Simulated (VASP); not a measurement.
# CdGa2O3 (R-3m) in VASP: single point with PBE

Aim: the single point of CdGa2O3 with PBE.

All numbers are computed with VASP 6.6.1; they aren't measurements. Logs are shortened: lines on timing, memory, paths and dates and some standing lists are left out, and cuts for length are marked.

## 1. The cell of the first run

It takes space group R-3m (No. 166, trigonal). The conventional cell has a = 5.970 Å, b = 5.970 Å, c = 8.261 Å, α = 90.00°, β = 90.00°, γ = 120.00°. Within 2.9 Å of Cd (site symmetry -3m) lie 6 O at 2.21 Å and 2 Ga at 2.64 Å. Ga (site symmetry 3m) has 3 O at 2.14 Å and 1 Cd at 2.64 Å within 2.8 Å. Within 2.8 Å of O (site symmetry 2/m) lie 2 Ga at 2.14 Å and 2 Cd at 2.21 Å.

The cell was generated, and may not be a known phase.

## 2. Single point, PBE

INCAR reads:

```
ALGO = Normal
EDIFF = 1E-6
ENCUT = 700
GGA = PE
GGA_COMPAT = False
ISIF = 2
ISMEAR = 0
LASPH = True
LCHARG = False
LREAL = False
LWAVE = False
NBANDS = 41
NELM = 120
PREC = Accurate
SIGMA = 0.1
```

KPOINTS reads:

```
k-points
0
Gamma
  12 12 12
```

POSCAR reads:

```
CdGa2O3
1.0
    2.9848569181      1.7233079451      2.7535645524
   -2.9848569181      1.7233079451      2.7535645524
    0.0000000000     -3.4466158903      2.7535645524
Cd Ga O
1 2 3
Direct
    0.0000000000      0.0000000000      0.0000000000
    0.6798924811      0.6798924811      0.6798924811
    0.3201075189      0.3201075189      0.3201075189
    0.0000000000      0.5000000000      0.0000000000
    0.5000000000      0.0000000000      0.0000000000
    0.0000000000      0.0000000000      0.5000000000
```

Potentials or basis: VASP PAW PBE potentials, release 64 (Cd_sv_GW, Ga_d, O).

The run is started by

```bash
> cat potpaw_PBE.64/Cd_sv_GW/POTCAR potpaw_PBE.64/Ga_d/POTCAR potpaw_PBE.64/O/POTCAR > POTCAR
> mpirun -np 1 vasp_std > vasp.out
```

OUTCAR:

```text
EDIFF = 1E-6
   ENCUT = 700
   GGA = PE
   ISIF = 2
   ISMEAR = 0
   LASPH = True
   LREAL = False
   NELM = 120
   PREC = Accurate

 ion  position               nearest neighbor table
   1  0.000  0.000  0.000-   4 2.21   5 2.21   4 2.21   5 2.21   6 2.21   6 2.21   2 2.64   3 2.64

   2  0.680  0.680  0.680-   6 2.14   5 2.14   4 2.14   1 2.64
   3  0.320  0.320  0.320-   6 2.14   5 2.14   4 2.14   1 2.64
   4  0.000  0.500  0.000-   2 2.14   3 2.14   1 2.21   1 2.21
   5  0.500  0.000  0.000-   2 2.14   3 2.14   1 2.21   1 2.21
   6  0.000  0.000  0.500-   2 2.14   3 2.14   1 2.21   1 2.21

  LATTYP: Found a trigonal (rhomboedric) cell.
 ALAT       =     4.4114939464
 COS(alpha) =     0.0844002704

  Lattice vectors:

 A1 = (   2.9848569181,   1.7233079451,   2.7535645524)
 A2 = (  -2.9848569181,   1.7233079451,   2.7535645524)
 A3 = (   0.0000000000,  -3.4466158903,   2.7535645524)

Analysis of symmetry for initial positions (statically):
=====================================================================
 Subroutine PRICEL returns:
 Original cell was already a primitive cell.

 Routine SETGRP: Setting up the symmetry group for a
 trigonal (rhombohedral) supercell.

 Subroutine GETGRP returns: Found 12 space group operations
 (whereof 12 operations were pure point group operations)
 out of a pool of 12 trial point group operations.

The static configuration has the point symmetry D_3d.

Analysis of symmetry for dynamics (positions and initial velocities):
=====================================================================
 Subroutine PRICEL returns:
 Original cell was already a primitive cell.

 Routine SETGRP: Setting up the symmetry group for a
 trigonal (rhombohedral) supercell.

 Subroutine GETGRP returns: Found 12 space group operations
 (whereof 12 operations were pure point group operations)
 out of a pool of 12 trial point group operations.

The dynamic configuration has the point symmetry D_3d.

 Subroutine INISYM returns: Found 12 space group operations
 (whereof 12 operations are pure point group operations),
 and found     1 'primitive' translations

----------------------------------------------------------------------------------------

                                     Primitive cell

  volume of cell :      84.9832

  direct lattice vectors                    reciprocal lattice vectors
     2.984856918  1.723307945  2.753564552     0.167512217  0.096713224  0.121055209
    -2.984856918  1.723307945  2.753564552    -0.167512217  0.096713224  0.121055209
     0.000000000 -3.446615890  2.753564552     0.000000000 -0.193426447  0.121055209

  length of vectors
     4.411493946  4.411493946  4.411493946     0.228184474  0.228184474  0.228184474

  position of ions in fractional coordinates (direct lattice)
     0.000000000  0.000000000  0.000000000
     0.679892481  0.679892481  0.679892481
     0.320107519  0.320107519  0.320107519
     1.000000000  0.500000000  0.000000000
     0.500000000  1.000000000  0.000000000
     1.000000000  1.000000000  0.500000000

  ion indices of the primitive-cell ions
   primitive index   ion index
                 1           1
                 2           2
                 3           3
                 4           4
                 5           5
                 6           6

----------------------------------------------------------------------------------------

 KPOINTS: k-points

Automatic generation of k-mesh.
 Grid dimensions read from file:
 generate k-points for:   12   12   12

 Generating k-lattice:

  Cartesian coordinates                     Fractional coordinates (reciprocal lattice)
     0.013959351  0.008059435  0.010087934     0.083333333  0.000000000 -0.000000000
    -0.013959351  0.008059435  0.010087934     0.000000000  0.083333333 -0.000000000
     0.000000000 -0.016118871  0.010087934     0.000000000  0.000000000  0.083333333

  Length of vectors
     0.019015373  0.019015373  0.019015373

  Shift w.r.t. Gamma in fractional coordinates (k-lattice)
     0.000000000  0.000000000  0.000000000

 Subroutine IBZKPT returns following result:
 ===========================================

 Found    189 irreducible k-points:

 Following reciprocal coordinates:
            Coordinates               Weight
  0.000000  0.000000  0.000000      1.000000
  0.083333 -0.000000  0.000000      6.000000
  0.166667 -0.000000  0.000000      6.000000
  0.250000 -0.000000  0.000000      6.000000
  0.333333 -0.000000  0.000000      6.000000
  0.416667  0.000000  0.000000      6.000000
[... 16 lines left out ...]
  0.500000  0.166667  0.000000     12.000000
 -0.416667  0.166667  0.000000     12.000000
 [... further k-points ...]
   k-points           NKPTS =    189   k-points in BZ     NKDIM =    189   number of bands    NBANDS=     41
   number of dos      NEDOS =    301   number of ions     NIONS =      6
   total plane-waves  NPLWV =  64000
   dimension x,y,z NGX =    40 NGY =   40 NGZ =   40
   dimension x,y,z NGXF=    80 NGYF=   80 NGZF=   80
   ions per type =               1   2   3
   NGX,Y,Z   is equivalent  to a cutoff of  15.07, 15.07, 15.07 a.u.
   NGXF,Y,Z  is equivalent  to a cutoff of  30.15, 30.15, 30.15 a.u.
 SYSTEM =  unknown system
   PREC   = accura    normal or accurate (medium, high low for compatibility)
   ISTART =      0    job   : 0-new  1-cont  2-samecut
   ICHARG =      2    charge: 1-file 2-atom 10-const
   ISPIN  =      1    spin polarized calculation?
   LNONCOLLINEAR =      F non collinear calculations
   LSORBIT =      F    spin-orbit coupling
   LASPH  =      T    aspherical Exc in radial PAW
   ENCUT  =  700.0 eV  51.45 Ry    7.17 a.u.   9.52  9.52  9.52*2*pi/ulx,y,z
   NELM   =    120;   NELMIN=  2; NELMDL= -5     # of ELM steps
   EDIFF  = 0.1E-05   stopping-criterion for ELM
   LREAL  =      F    real-space projection
   EDIFFG = 0.1E-04   stopping-criterion for IOM
   NSW    =      0    number of steps for IOM
   IBRION =     -1    ionic relax: 0-MD 1-quasi-New 2-CG
   NFREE  =      0    steps in history (QN), initial steepest desc. (CG)
   ISIF   =      2    stress and relaxation
   ISYM   =      2    0-nonsym 1-usesym 2-fastsym
   POTIM  = 0.5000    time-step for ionic-motion
   TEBEG  =    0.0;   TEEND  =   0.0 temperature during run
   PSTRESS=    0.0 pullay stress
   NELECT =      64.0000    total number of electrons
   NUPDOWN=      -1.0000    fix difference up-down
   EMIN   =  10.00;   EMAX   =-10.00  energy-range for DOS
   EFERMI =   0.00;   METHOD = LEGACY
   ISMEAR =     0;   SIGMA  =   0.10  broadening in eV -4-tet -1-fermi 0-gaus
   EFERMI_NEDOS =   21; number of points for ismear=-14 and -15
   IALGO  =     38    algorithm
   IMIX   =      4    mixing-type and parameters
     AMIX     =   0.40;   BMIX     =  1.00
     AMIX_MAG =   1.60;   BMIX_MAG =  1.00
  volume/ion in A,a.u.               =      14.16        95.58
  Fermi-wavevector in a.u.,A,eV,Ry     =   1.489443  2.814639 30.183709  2.218440
  Thomas-Fermi vector in A             =   2.602351
   LORBIT       =      0    0 simple, 1 ext, 2 COOP (PROOUT), +10 PAW based schemes
   GGA     = PE    functional components
   LHFCALC =     F    Hartree Fock is set to
   AEXX    =    0.0000 exact exchange contribution
   IVDW    =     0    specifies the selected vdW correction
   LEPSILON=     F    determine dielectric tensor
   LRPA    =     F    only Hartree local field effects (RPA)
 non-spin polarized calculation
 Gauss-broadening in eV      SIGMA  =   0.10
  energy-cutoff  :      700.00
  volume of cell :       84.98
 maximum number of plane-waves:      3597
 NGX is ok and might be reduce to    40

 number of electron      64.0000034 magnetization

 Free energy of the ion-electron system (eV)
  ---------------------------------------------------
  ext. energy  EPLUGINS =         0.00000000
  ---------------------------------------------------
  free energy    TOTEN  =       -25.91581489 eV

  energy without entropy =      -25.90685398  energy(sigma->0) =      -25.91133443

 E-fermi :   3.7767     XC(G=0): -10.8243

 val. band max:        3.7662187890   @ k =   0.4167   0.2500   0.2500
 cond. band min:       3.7848173267   @ k =   0.3333   0.1667   0.0833
 fundamental gap:      0.0185985376
 Fermi energy:         3.7766821467

 k-point     1 :       0.0000    0.0000    0.0000
  band No.  band energies     occupation
      1     -96.8925      2.00000
      2     -58.0708      2.00000
      3     -57.9508      2.00000
      4     -57.9508      2.00000
      5     -14.3959      2.00000
      6     -13.5879      2.00000
[... 33 lines left out ...]
     40      14.1703      0.00000
     41      15.5739      0.00000

 k-point     2 :       0.0833   -0.0000    0.0000
  band No.  band energies     occupation
      1     -96.8926      2.00000
      2     -58.0708      2.00000
      3     -57.9509      2.00000
      4     -57.9508      2.00000
      5     -14.3793      2.00000
      6     -13.5908      2.00000
[... 33 lines left out ...]
     40      14.0829      0.00000
     41      15.3823      0.00000

 k-point     3 :       0.1667   -0.0000    0.0000
  band No.  band energies     occupation
      1     -96.8926      2.00000
      2     -58.0708      2.00000
      3     -57.9509      2.00000
      4     -57.9508      2.00000
      5     -14.3324      2.00000
      6     -13.6000      2.00000
[... 33 lines left out ...]
     40      13.8592      0.00000
     41      15.0565      0.00000

 k-point     4 :       0.2500   -0.0000    0.0000
  band No.  band energies     occupation
      1     -96.8926      2.00000
      2     -58.0708      2.00000
      3     -57.9509      2.00000
      4     -57.9508      2.00000
      5     -14.2633      2.00000
      6     -13.6169      2.00000
[... 825 lines left out ...]
     40      13.2027      0.00000
     41      14.2406      0.00000

 k-point    23 :       0.5000    0.1667    0.0000
  band No.  band energies     occupation
      1     -96.8926      2.00000
      2     -58.0709      2.00000
      3     -57.9510      2.00000
      4     -57.9509      2.00000
      5     -14.0431      2.00000
      6     -13.6861      2.00000
[... 33 lines left out ...]
     40      12.9951      0.00000
     41      14.3545      0.00000

 k-point    24 :      -0.4167    0.1667    0.0000
  band No.  band energies     occupation
      1     -96.8926      2.00000
      2     -58.0709      2.00000
      3     -57.9510      2.00000
      4     -57.9509      2.00000
      5     -14.0536      2.00000
      6     -13.6896      2.00000
[... 33 lines left out ...]
     40      12.6798      0.00000
     41      14.5613      0.00000

 [... further k-points ...]

------------------------ aborting loop because EDIFF is reached ----------------------------------------

  FORCE on cell =-STRESS in cart. coord.  units (eV):
  Direction    XX          YY          ZZ          XY          YZ          ZX
  --------------------------------------------------------------------------------------
  -------------------------------------------------------------------------------------
  Total        0.0132260      0.0132260      0.0478246      0.0000000     -0.0000000     -0.0000000
  in kB        0.2493482      0.2493482      0.9016308      0.0000000     -0.0000000     -0.0000000
  external PRESSURE =       0.4667757 kB  Pullay stress =       0.0000000 kB

 VOLUME and BASIS-vectors are now :
 -----------------------------------------------------------------------------
  energy-cutoff  :      700.00
  volume of cell :       84.98
      direct lattice vectors                 reciprocal lattice vectors
     2.984856918  1.723307945  2.753564552     0.167512217  0.096713224  0.121055209
    -2.984856918  1.723307945  2.753564552    -0.167512217  0.096713224  0.121055209
     0.000000000 -3.446615890  2.753564552     0.000000000 -0.193426447  0.121055209

 POSITION                                       TOTAL-FORCE (eV/Angst)
 -----------------------------------------------------------------------------------
      0.00000      0.00000      0.00000         0.000000     -0.000000     -0.000000
      0.00000     -0.00000      5.61638         0.000000      0.000000     -0.060552
      0.00000     -0.00000      2.64431         0.000000     -0.000000      0.060552
     -1.49243      0.86165      1.37678        -0.000000     -0.000000     -0.000000
      1.49243      0.86165      1.37678         0.000000     -0.000000      0.000000
      0.00000     -1.72331      1.37678         0.000000     -0.000000      0.000000
 -----------------------------------------------------------------------------------
    total drift:                                0.000000     -0.000000      0.000000

  FREE ENERGIE OF THE ION-ELECTRON SYSTEM (eV)
  ---------------------------------------------------
  free  energy   TOTEN  =       -25.9158148851 eV

  energy  without entropy=      -25.9068539782  energy(sigma->0) =      -25.91133443
```

Wall time 11 min (1 thread of Intel Xeon 6975P-C (Granite Rapids), shared host); peak memory 1 GiB.

What came out:

```
Free energy            : -25.9158 eV
Pressure               : 0.0 GPa
Largest force          : 0.061 eV/Å
Band gap on the k mesh : zero (bands 32 and 33 overlap by 1.20 eV)
```

Forces on the atoms (eV/Å):
```
Cd   0.000  0.000  0.000
Ga   0.000  0.000 -0.061
Ga   0.000  0.000  0.061
O    0.000  0.000  0.000
O    0.000  0.000  0.000
O    0.000  0.000  0.000
```
